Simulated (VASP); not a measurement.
# WSeS in VASP: single point with r2SCAN

Aim: the single point of WSeS with r2SCAN.

All numbers are computed with VASP 6.6.1; they aren't measurements. Logs are shortened: lines on timing, memory, paths and dates and some standing lists are left out, and cuts for length are marked.

## (1) The cell of the first run

The cell holds a slab with vacuum, 3 atoms: a = 3.280 Å, b = 3.280 Å, c = 24.960 Å, α = 90.00°, β = 90.00°, γ = 120.00°.

## (2) Single point, r2SCAN

POSCAR reads:

```
WSeS
1.0
    3.2799506732      0.0000000000      0.0000000000
   -1.6399753366      2.8405206061      0.0000000000
    0.0000000000      0.0000000000     24.9600000000
S W Se
1 1 1
Direct
    0.0000000000      0.0000000000      0.5751120533
    0.3333333333      0.6666666667      0.6358182586
    0.0000000000      0.0000000000      0.7032310585
```

INCAR.step1 reads:

```
SYSTEM = WSeS
PREC = Accurate
ENCUT = 440
ISMEAR = 0
SIGMA = 0.04
LREAL = .False.
LASPH = .True.
NELM = 120
LDIPOL = .True.
IDIPOL = 3
DIPOL = 0.5 0.5 0.638
NBANDS = 20
GGA = PE
ALGO = Normal
EDIFF = 1E-5
LWAVE = .True.
LCHARG = .False.
GGA_COMPAT = .False.
NELMDL = -8
```

INCAR.step2 reads:

```
SYSTEM = WSeS
PREC = Accurate
ENCUT = 440
EDIFF = 1E-6
ISMEAR = 0
SIGMA = 0.04
LREAL = .False.
LASPH = .True.
NELM = 120
ALGO = Normal
ISIF = 2
LWAVE = .False.
LCHARG = .False.
LDIPOL = .True.
IDIPOL = 3
DIPOL = 0.5 0.5 0.638
METAGGA = R2SCAN
LMIXTAU = .True.
NBANDS = 20
ISTART = 1
GGA_COMPAT = .False.
```

KPOINTS reads:

```
regular mesh
0
Gamma
  12 12 1
  0 0 0
```

Potentials or basis: VASP PAW PBE potentials, release 64 (S, W_sv, Se).

Run with:

```
cat potpaw_PBE.64/S/POTCAR potpaw_PBE.64/W_sv/POTCAR potpaw_PBE.64/Se/POTCAR > POTCAR
cp INCAR.step1 INCAR
mpirun -np 1 vasp_std > vasp.out
cp INCAR.step2 INCAR
mpirun -np 1 vasp_std > vasp.out
```

OUTCAR:

```text
SYSTEM = WSeS
   PREC = Accurate
   ENCUT = 440
   EDIFF = 1E-6
   ISMEAR = 0
   LREAL = .False.
   LASPH = .True.
   NELM = 120
   ISIF = 2
   METAGGA = R2SCAN
   ISTART = 1

 ion  position               nearest neighbor table
   1  0.000  0.000  0.575-   2 2.43   2 2.43   2 2.43
   2  0.333  0.667  0.636-   1 2.43   1 2.43   1 2.43   3 2.53   3 2.53   3 2.53
   3  0.000  0.000  0.703-   2 2.53   2 2.53   2 2.53

  LATTYP: Found a hexagonal cell.
 ALAT       =     3.2799506732
 C/A-ratio  =     7.6098705398

  Lattice vectors:

 A1 = (   3.2799506732,   0.0000000000,   0.0000000000)
 A2 = (  -1.6399753366,   2.8405206061,   0.0000000000)
 A3 = (   0.0000000000,   0.0000000000,  24.9600000000)

Analysis of symmetry for initial positions (statically):
=====================================================================
 Subroutine PRICEL returns:
 Original cell was already a primitive cell.

 Routine SETGRP: Setting up the symmetry group for a
 hexagonal supercell.

 Subroutine GETGRP returns: Found  6 space group operations
 (whereof  6 operations were pure point group operations)
 out of a pool of 24 trial point group operations.

The static configuration has the point symmetry C_3v.

Analysis of symmetry for dynamics (positions and initial velocities):
=====================================================================
 Subroutine PRICEL returns:
 Original cell was already a primitive cell.

 Routine SETGRP: Setting up the symmetry group for a
 hexagonal supercell.

 Subroutine GETGRP returns: Found  6 space group operations
 (whereof  6 operations were pure point group operations)
 out of a pool of 24 trial point group operations.

The dynamic configuration has the point symmetry C_3v.

 Subroutine INISYM returns: Found  6 space group operations
 (whereof  6 operations are pure point group operations),
 and found     1 'primitive' translations

----------------------------------------------------------------------------------------

                                     Primitive cell

  volume of cell :     232.5465

  direct lattice vectors                    reciprocal lattice vectors
     3.279950673  0.000000000  0.000000000     0.304882634  0.176024071  0.000000000
    -1.639975337  2.840520606  0.000000000     0.000000000  0.352048141  0.000000000
     0.000000000  0.000000000 24.960000000     0.000000000  0.000000000  0.040064103

  length of vectors
     3.279950673  3.279950673 24.960000000     0.352048141  0.352048141  0.040064103

  position of ions in fractional coordinates (direct lattice)
     0.000000000  0.000000000  0.575112053
     0.333333333  0.666666667  0.635818259
     0.000000000  0.000000000  0.703231059

  ion indices of the primitive-cell ions
   primitive index   ion index
                 1           1
                 2           2
                 3           3

----------------------------------------------------------------------------------------

 KPOINTS: regular mesh

Automatic generation of k-mesh.
 Grid dimensions read from file:
 generate k-points for:   12   12    1

 Generating k-lattice:

  Cartesian coordinates                     Fractional coordinates (reciprocal lattice)
     0.025406886  0.014668673  0.000000000     0.083333333  0.000000000  0.000000000
     0.000000000  0.029337345  0.000000000     0.000000000  0.083333333  0.000000000
     0.000000000  0.000000000  0.040064103     0.000000000  0.000000000  1.000000000

  Length of vectors
     0.029337345  0.029337345  0.040064103

  Shift w.r.t. Gamma in fractional coordinates (k-lattice)
     0.000000000  0.000000000  0.000000000

 Subroutine IBZKPT returns following result:
 ===========================================

 Found     19 irreducible k-points:

 Following reciprocal coordinates:
            Coordinates               Weight
  0.000000  0.000000  0.000000      1.000000
  0.083333  0.000000  0.000000      6.000000
  0.166667  0.000000  0.000000      6.000000
  0.250000  0.000000  0.000000      6.000000
  0.333333  0.000000  0.000000      6.000000
  0.416667  0.000000  0.000000      6.000000
[... 11 lines left out ...]
  0.333333  0.250000  0.000000     12.000000
  0.333333  0.333333  0.000000      2.000000
   k-points           NKPTS =     19   k-points in BZ     NKDIM =     19   number of bands    NBANDS=     20
   number of dos      NEDOS =    301   number of ions     NIONS =      3
   total plane-waves  NPLWV = 103680
   dimension x,y,z NGX =    24 NGY =   24 NGZ =  180
   dimension x,y,z NGXF=    48 NGYF=   48 NGZF=  360
   ions per type =               1   1   1
   NGX,Y,Z   is equivalent  to a cutoff of  12.16, 12.16, 11.99 a.u.
   NGXF,Y,Z  is equivalent  to a cutoff of  24.33, 24.33, 23.98 a.u.
 SYSTEM =  WSeS
   PREC   = accura    normal or accurate (medium, high low for compatibility)
   ISTART =      1    job   : 0-new  1-cont  2-samecut
   ICHARG =      0    charge: 1-file 2-atom 10-const
   ISPIN  =      1    spin polarized calculation?
   LNONCOLLINEAR =      F non collinear calculations
   LSORBIT =      F    spin-orbit coupling
   LASPH  =      T    aspherical Exc in radial PAW
   ENCUT  =  440.0 eV  32.34 Ry    5.69 a.u.   5.61  5.61 42.69*2*pi/ulx,y,z
   NELM   =    120;   NELMIN=  2; NELMDL=  0     # of ELM steps
   EDIFF  = 0.1E-05   stopping-criterion for ELM
   LREAL  =      F    real-space projection
   EDIFFG = 0.1E-04   stopping-criterion for IOM
   NSW    =      0    number of steps for IOM
   IBRION =     -1    ionic relax: 0-MD 1-quasi-New 2-CG
   NFREE  =      0    steps in history (QN), initial steepest desc. (CG)
   ISIF   =      2    stress and relaxation
   ISYM   =      2    0-nonsym 1-usesym 2-fastsym
   POTIM  = 0.5000    time-step for ionic-motion
   TEBEG  =    0.0;   TEEND  =   0.0 temperature during run
   PSTRESS=    0.0 pullay stress
   NELECT =      26.0000    total number of electrons
   NUPDOWN=      -1.0000    fix difference up-down
   EMIN   =  10.00;   EMAX   =-10.00  energy-range for DOS
   EFERMI =   0.00;   METHOD = LEGACY
   ISMEAR =     0;   SIGMA  =   0.04  broadening in eV -4-tet -1-fermi 0-gaus
   EFERMI_NEDOS =   21; number of points for ismear=-14 and -15
   IALGO  =     38    algorithm
   IMIX   =      4    mixing-type and parameters
     AMIX     =   0.40;   BMIX     =  1.00
     AMIX_MAG =   1.60;   BMIX_MAG =  1.00
  volume/ion in A,a.u.               =      77.52       523.10
  Fermi-wavevector in a.u.,A,eV,Ry     =   0.788671  1.490373  8.462855  0.622002
  Thomas-Fermi vector in A             =   1.893660
   LORBIT       =      0    0 simple, 1 ext, 2 COOP (PROOUT), +10 PAW based schemes
   METAGGA = R2SCAN    functional components
   LHFCALC =     F    Hartree Fock is set to
   AEXX    =    0.0000 exact exchange contribution
   IVDW    =     0    specifies the selected vdW correction
   LEPSILON=     F    determine dielectric tensor
   LRPA    =     F    only Hartree local field effects (RPA)
 non-spin polarized calculation
 Gauss-broadening in eV      SIGMA  =   0.04
  energy-cutoff  :      440.00
  volume of cell :      232.55
 maximum number of plane-waves:      4920
 NGX is ok and might be reduce to    24
   NGX = 11   NGY = 11   NGZ = 85

 number of electron      26.0000000 magnetization

 dipolmoment           0.000000      0.000000     -0.035011 electrons x Angstroem

 Free energy of the ion-electron system (eV)
  ---------------------------------------------------
  ext. energy  EPLUGINS =         0.00000000
  ---------------------------------------------------
  free energy    TOTEN  =       -75.85292587 eV

  energy without entropy =      -75.85292587  energy(sigma->0) =      -75.85292587

 E-fermi :  -2.4702     XC(G=0):  -3.1373

 val. band max:       -2.6663719202   @ k =   0.0000   0.0000   0.0000
 cond. band min:      -1.1152281869   @ k =   0.3333   0.3333   0.0000
 fundamental gap:      1.5511437333
 Fermi energy:        -2.4701660867

 k-point     1 :       0.0000    0.0000    0.0000
  band No.  band energies     occupation
      1     -78.7685      2.00000
      2     -42.3290      2.00000
      3     -42.2323      2.00000
      4     -42.2323      2.00000
      5     -18.1296      2.00000
      6     -16.5279      2.00000
[... 12 lines left out ...]
     19       2.8073      0.00000
     20       3.1315      0.00000

 k-point     2 :       0.0833    0.0000    0.0000
  band No.  band energies     occupation
      1     -78.7676      2.00000
      2     -42.3257      2.00000
      3     -42.2499      2.00000
      4     -42.2364      2.00000
      5     -18.0211      2.00000
      6     -16.4829      2.00000
[... 12 lines left out ...]
     19       3.0793      0.00000
     20       3.2852      0.00000

 k-point     3 :       0.1667    0.0000    0.0000
  band No.  band energies     occupation
      1     -78.7654      2.00000
      2     -42.3167      2.00000
      3     -42.2980      2.00000
      4     -42.2476      2.00000
      5     -17.7113      2.00000
      6     -16.3557      2.00000
[... 12 lines left out ...]
     19       3.5712      0.00000
     20       3.7231      0.00000

 k-point     4 :       0.2500    0.0000    0.0000
  band No.  band energies     occupation
      1     -78.7623      2.00000
      2     -42.3629      2.00000
      3     -42.3042      2.00000
      4     -42.2630      2.00000
      5     -17.2488      2.00000
      6     -16.1700      2.00000
[... 314 lines left out ...]
 k-point    18 :       0.3333    0.2500    0.0000
  band No.  band energies     occupation
      1     -78.7550      2.00000
      2     -42.4464      2.00000
      3     -42.3681      2.00000
      4     -42.2748      2.00000
      5     -15.8900      2.00000
      6     -15.6327      2.00000
[... 12 lines left out ...]
     19       5.0381      0.00000
     20       6.6625      0.00000

 k-point    19 :       0.3333    0.3333    0.0000
  band No.  band energies     occupation
      1     -78.7546      2.00000
      2     -42.4266      2.00000
      3     -42.3987      2.00000
      4     -42.2732      2.00000
      5     -15.8019      2.00000
      6     -15.5938      2.00000
[... 12 lines left out ...]
     19       4.2810      0.00000
     20       7.0001      0.00000

------------------------ aborting loop because EDIFF is reached ----------------------------------------

 vacuum level on the upper side and lower side of the slab       (xc-potential included)        -0.303         0.361

  FORCE on cell =-STRESS in cart. coord.  units (eV):
  Direction    XX          YY          ZZ          XY          YZ          ZX
  --------------------------------------------------------------------------------------
  -------------------------------------------------------------------------------------
  Total       -0.9157389     -0.9157389      0.0684117     -0.0000000      0.0000000      0.0000000
  in kB       -6.3091725     -6.3091725      0.4713365     -0.0000000      0.0000000      0.0000000
  external PRESSURE =      -4.0490028 kB  Pullay stress =       0.0000000 kB

 VOLUME and BASIS-vectors are now :
 -----------------------------------------------------------------------------
  energy-cutoff  :      440.00
  volume of cell :      232.55
      direct lattice vectors                 reciprocal lattice vectors
     3.279950673  0.000000000  0.000000000     0.304882634  0.176024071  0.000000000
    -1.639975337  2.840520606  0.000000000     0.000000000  0.352048141  0.000000000
     0.000000000  0.000000000 24.960000000     0.000000000  0.000000000  0.040064103

 POSITION                                       TOTAL-FORCE (eV/Angst)
 -----------------------------------------------------------------------------------
      0.00000      0.00000     14.35480         0.000000     -0.000000     -0.007360
     -0.00000      1.89368     15.87002        -0.000000      0.000000     -0.040140
      0.00000      0.00000     17.55265         0.000000      0.000000      0.047500
 -----------------------------------------------------------------------------------
    total drift:                                0.000001      0.000001      0.000205

  FREE ENERGIE OF THE ION-ELECTRON SYSTEM (eV)
  ---------------------------------------------------
  free  energy   TOTEN  =       -75.8529258696 eV

  energy  without entropy=      -75.8529258696  energy(sigma->0) =      -75.85292587

 vacuum level on the upper side and lower side of the slab         2.602         3.283
```

Wall time 7.2 min (1 thread of Intel Xeon 8481C, shared host); peak memory 0.39 GiB.

What came out:

```yaml
Free_energy: -75.8529 eV
Largest_force: 0.048 eV/Å
Band_gap_on_the_k_mesh: 1.55 eV (least direct gap 1.67 eV)
```

Forces on the atoms (eV/Å):
```
S    0.000  0.000 -0.007
W    0.000  0.000 -0.040
Se   0.000  0.000  0.048
```

Caveat: the PAW data sets were made with another functional, which shifts forces and pressure a little; spin-orbit coupling is left out, which moves the levels of the heavy elements.
